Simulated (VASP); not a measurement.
# Si4B (P4/mmm) in VASP: relaxation of cell and atoms with PBE

Aim: the relaxation of cell and atoms of Si4B with PBE.

All numbers are computed with VASP 6.6.1; they aren't measurements. Logs are shortened: lines on timing, memory, paths and dates and some standing lists are left out, and cuts for length are marked.

## (1) The cell of the first run

It takes space group P4/mmm (No. 123, tetragonal). The conventional cell has a = 5.395 Å, b = 5.395 Å, c = 2.718 Å, α = 90.00°, β = 90.00°, γ = 90.00°. Within 2.8 Å of Si (site symmetry m2m) lie 2 B at 2.06 Å and 5 Si at 2.18 to 2.72 Å. Within 2.8 Å of B (site symmetry 4/mmm) lie 8 Si at 2.06 Å and 2 B at 2.72 Å.

The cell was generated, and may not be a known phase.

## (2) Relaxation of cell and atoms, PBE

File INCAR:

```
SYSTEM = Si4B
  PREC = Accurate
  ENCUT = 500
  EDIFF = 1E-7
  ISMEAR = 0
  SIGMA = 0.2
  LREAL = .FALSE.
  LASPH = .TRUE.
  NELM = 120
  ALGO = Normal
  ISIF = 3
  LWAVE = .FALSE.
  LCHARG = .FALSE.
  GGA = PE
  IBRION = 2
  NSW = 36
  EDIFFG = -0.08
  GGA_COMPAT = .FALSE.
  NELMIN = 4
```

File KPOINTS:

```
Automatic mesh
0
G
  3 3 6
  0 0 0
```

File POSCAR:

```
Si4B
1.0
    5.3954053100      0.0000000000      0.0000000000
    0.0000000000      5.3954053100      0.0000000000
    0.0000000000      0.0000000000      2.7177712800
Si B
4 1
Direct
    0.2859642300      0.0000000000      0.5000000000
    0.7140357700      0.0000000000      0.5000000000
    0.0000000000      0.2859642300      0.5000000000
    0.0000000000      0.7140357700      0.5000000000
    0.0000000000      0.0000000000      0.0000000000
```

Potentials or basis: VASP PAW PBE potentials, release 64 (Si, B).

Launch:

```sh
cat potpaw_PBE.64/Si/POTCAR potpaw_PBE.64/B/POTCAR > POTCAR
mpirun -np 1 vasp_std > vasp.out
```

OUTCAR:

```text
SYSTEM = Si4B
   PREC = Accurate
   ENCUT = 500
   EDIFF = 1E-7
   ISMEAR = 0
   LREAL = .FALSE.
   LASPH = .TRUE.
   NELM = 120
   ISIF = 3
   GGA = PE
   IBRION = 2
   NSW = 36
   EDIFFG = -0.08
   NELMIN = 4

 ion  position               nearest neighbor table
   1  0.286  0.000  0.500-   5 2.06   5 2.06   3 2.18   4 2.18   2 2.31   2 3.09
   2  0.714  0.000  0.500-   5 2.06   5 2.06   3 2.18   4 2.18   1 2.31   1 3.09
   3  0.000  0.286  0.500-   5 2.06   5 2.06   1 2.18   2 2.18   4 2.31   4 3.09
   4  0.000  0.714  0.500-   5 2.06   5 2.06   1 2.18   2 2.18   3 2.31   3 3.09
   5  0.000  0.000  0.000-   1 2.06   2 2.06   3 2.06   4 2.06   1 2.06   2 2.06   3 2.06   4 2.06

  LATTYP: Found a simple tetragonal cell.
 ALAT       =     5.3954053100
 C/A-ratio  =     0.5037195769

  Lattice vectors:

 A1 = (   5.3954053100,   0.0000000000,   0.0000000000)
 A2 = (   0.0000000000,   5.3954053100,   0.0000000000)
 A3 = (   0.0000000000,   0.0000000000,   2.7177712800)

Analysis of symmetry for initial positions (statically):
=====================================================================
 Subroutine PRICEL returns:
 Original cell was already a primitive cell.

 Routine SETGRP: Setting up the symmetry group for a
 simple tetragonal supercell.

 Subroutine GETGRP returns: Found 16 space group operations
 (whereof 16 operations were pure point group operations)
 out of a pool of 16 trial point group operations.

The static configuration has the point symmetry D_4h.

Analysis of symmetry for dynamics (positions and initial velocities):
=====================================================================
 Subroutine PRICEL returns:
 Original cell was already a primitive cell.

 Routine SETGRP: Setting up the symmetry group for a
 simple tetragonal supercell.

 Subroutine GETGRP returns: Found 16 space group operations
 (whereof 16 operations were pure point group operations)
 out of a pool of 16 trial point group operations.

The dynamic configuration has the point symmetry D_4h.

 Subroutine INISYM returns: Found 16 space group operations
 (whereof 16 operations are pure point group operations),
 and found     1 'primitive' translations

----------------------------------------------------------------------------------------

                                     Primitive cell

  volume of cell :      79.1154

  direct lattice vectors                    reciprocal lattice vectors
     5.395405310  0.000000000  0.000000000     0.185342888  0.000000000  0.000000000
     0.000000000  5.395405310  0.000000000     0.000000000  0.185342888  0.000000000
     0.000000000  0.000000000  2.717771280     0.000000000  0.000000000  0.367948549

  length of vectors
[... 94 lines left out ...]
     AMIX     =   0.40;   BMIX     =  1.00
     AMIX_MAG =   1.60;   BMIX_MAG =  1.00
  volume/ion in A,a.u.               =      15.82       106.78
  Fermi-wavevector in a.u.,A,eV,Ry     =   1.017589  1.922964 14.088657  1.035487
  Thomas-Fermi vector in A             =   2.150998
   LORBIT       =      0    0 simple, 1 ext, 2 COOP (PROOUT), +10 PAW based schemes
   GGA     = PE    functional components
   LHFCALC =     F    Hartree Fock is set to
   AEXX    =    0.0000 exact exchange contribution
   IVDW    =     0    specifies the selected vdW correction
   LEPSILON=     F    determine dielectric tensor
   LRPA    =     F    only Hartree local field effects (RPA)
 conjugate gradient relaxation of ions
 non-spin polarized calculation
 Gauss-broadening in eV      SIGMA  =   0.20
  energy-cutoff  :      500.00
  volume of cell :       79.12
 maximum number of plane-waves:      2024
 NGX is ok and might be reduce to    40

--------------------------------------- Ionic step        1  -------------------------------------------

 number of electron      19.0000003 magnetization

 Free energy of the ion-electron system (eV)
  ---------------------------------------------------
  ext. energy  EPLUGINS =         0.00000000
  ---------------------------------------------------
  free energy    TOTEN  =       -23.04285477 eV

  energy without entropy =      -23.01526652  energy(sigma->0) =      -23.02906065

------------------------ aborting loop because EDIFF is reached ----------------------------------------

  FORCE on cell =-STRESS in cart. coord.  units (eV):
  Direction    XX          YY          ZZ          XY          YZ          ZX
  --------------------------------------------------------------------------------------
  -------------------------------------------------------------------------------------
  Total       16.5973296     16.5973296      9.1852514      0.0000000     -0.0000000      0.0000000
  in kB      336.1148852    336.1148852    186.0118341      0.0000000     -0.0000000      0.0000000
  external PRESSURE =     286.0805349 kB  Pullay stress =       0.0000000 kB
[... 26 lines left out ...]
--------------------------------------- Ionic step        2  -------------------------------------------

 number of electron      18.9999999 magnetization

 E-fermi :   3.3771     XC(G=0):  -8.3236

 val. band max:        3.2392240087   @ k =   0.3333   0.0000   0.3333
 cond. band min:       3.4359270661   @ k =   0.3333   0.0000   0.5000
 fundamental gap:      0.1967030573
 Fermi energy:         3.3770670621

 k-point     1 :       0.0000    0.0000    0.0000
  band No.  band energies     occupation
      1      -8.4542      2.00000
      2      -5.5178      2.00000
      3      -4.2848      2.00000
      4      -4.2848      2.00000
      5      -3.7189      2.00000
      6       1.6469      2.00000
      7       2.5127      2.00000
      8       2.5127      2.00000
      9       4.9205      0.00000
     10       5.2204      0.00000
     11       5.4898      0.00000
     12       5.5211      0.00000
     13       5.5211      0.00000
[... 446 lines left out ...]
--------------------------------------- Ionic step        9  -------------------------------------------

 number of electron      18.9999997 magnetization

 Free energy of the ion-electron system (eV)
  ---------------------------------------------------
  ext. energy  EPLUGINS =         0.00000000
  ---------------------------------------------------
  free energy    TOTEN  =       -24.73803632 eV

  energy without entropy =      -24.71201393  energy(sigma->0) =      -24.72502513

 E-fermi :   4.9172     XC(G=0):  -8.7731

 val. band max:        4.8806020159   @ k =   0.3333   0.3333   0.3333
 cond. band min:       5.1626771609   @ k =   0.3333   0.3333   0.5000
 fundamental gap:      0.2820751451
 Fermi energy:         4.9171631821

 k-point     1 :       0.0000    0.0000    0.0000
  band No.  band energies     occupation
      1      -9.2511      2.00000
      2      -4.6175      2.00000
      3      -4.6175      2.00000
      4      -3.6534      2.00000
      5      -2.5744      2.00000
      6       1.6401      2.00000
      7       4.1409      2.00000
      8       4.1409      2.00000
      9       5.5358      0.00001
     10       6.1899      0.00000
     11       6.1899      0.00000
     12       7.3323      0.00000
     13       7.6029      0.00000
[... 206 lines left out ...]
  FREE ENERGIE OF THE ION-ELECTRON SYSTEM (eV)
  ---------------------------------------------------
  free  energy   TOTEN  =       -24.7380363247 eV

  energy  without entropy=      -24.7120139333  energy(sigma->0) =      -24.72502513

 reached required accuracy - stopping structural energy minimisation
```

It took 2 min on 1 thread of Intel Xeon 8481C, shared host; peak memory 0.17 GiB.

What came out:

```yaml
Free_energy: -24.7380 eV
Relaxed_volume: 19.76 Å³/atom
Relaxed_cell: a = 5.999 Å, b = 5.999 Å, c = 2.746 Å, α = 90.00°, β = 90.00°, γ = 90.00°
Space_group_after_relaxing_to_0.1_Å: P4/mmm (No. 123)
Energy_gained_by_relaxing: 339.0 meV/atom
Ionic_steps: 9
Pressure_after_relaxing: 0.0 GPa
Largest_force_after_relaxing: 0.050 eV/Å
Band_gap_on_the_k_mesh: zero (an odd number of electrons rules out a gap without spin polarisation)
```

Forces in eV/Å, atoms in the order of the input:
```
Si   0.050  0.000  0.000
Si  -0.050  0.000  0.000
Si   0.000  0.050  0.000
Si   0.000 -0.050  0.000
B    0.000  0.000  0.000
```

Stress tensor (GPa, compression positive):
```
 0.05  0.00  0.00
 0.00  0.05  0.00
 0.00  0.00 -0.23
```

Step by step:
| step | energy change (eV) | largest force (eV/Å) | pressure (GPa) | volume (Å³) |
| --- | --- | --- | --- | --- |
| 1 | 0.0000 | 3.5276 | 28.61 | 79.12 |
| 2 | -0.0191 | 2.9667 | -8.57 | 115.92 |
| 3 | -1.4267 | 1.2083 | 1.80 | 93.84 |
| 4 | -1.4281 | 1.1855 | 2.10 | 93.53 |
| 5 | -1.6660 | 0.2485 | -0.86 | 98.63 |
| 6 | -1.6817 | 0.1485 | -1.70 | 101.21 |
| 7 | -1.6836 | 0.1673 | -1.51 | 100.55 |
| 8 | -1.6927 | 0.1531 | 0.66 | 98.04 |
| 9 | -1.6952 | 0.0500 | -0.05 | 98.81 |

Final structure:
```yaml
crystal:
  lattice:
    - [5.99860, 0.00000, 0.00000]
    - [0.00000, 5.99860, 0.00000]
    - [0.00000, 0.00000, 2.74609]
  atoms:
    - { symbol: Si, position: [0.29109, 0.00000, 0.50000] }
    - { symbol: Si, position: [0.70891, 0.00000, 0.50000] }
    - { symbol: Si, position: [0.00000, 0.29109, 0.50000] }
    - { symbol: Si, position: [0.00000, 0.70891, 0.50000] }
    - { symbol: B, position: [0.00000, 0.00000, 0.00000] }
```

Levels at points of the mesh, in eV from the Fermi level:
```
           k point  band 7  band 8  band 9  band 10  band 11  band 12
(0.00, 0.00, 0.00)   -0.78   -0.78    0.62     1.27     1.27     2.42
(0.00, 0.00, 0.50)   -4.85   -4.59   -2.76    -1.17    -0.56     2.77
```

Caveat: the k points lie up to 0.38 Å⁻¹ apart in the final cell, too coarse for converged energies and pressures of a metal; the volume moved by over 15 % at a fixed basis, so the end points are rough; an odd number of electrons without spin polarisation forces a metal; a magnetic or distorted state may lie lower; the relaxation stopped at a loose force limit of 0.08 eV/Å, so its end isn't a converged minimum.

The gap in the log of VASP goes by the Fermi energy; the results here count the filled bands.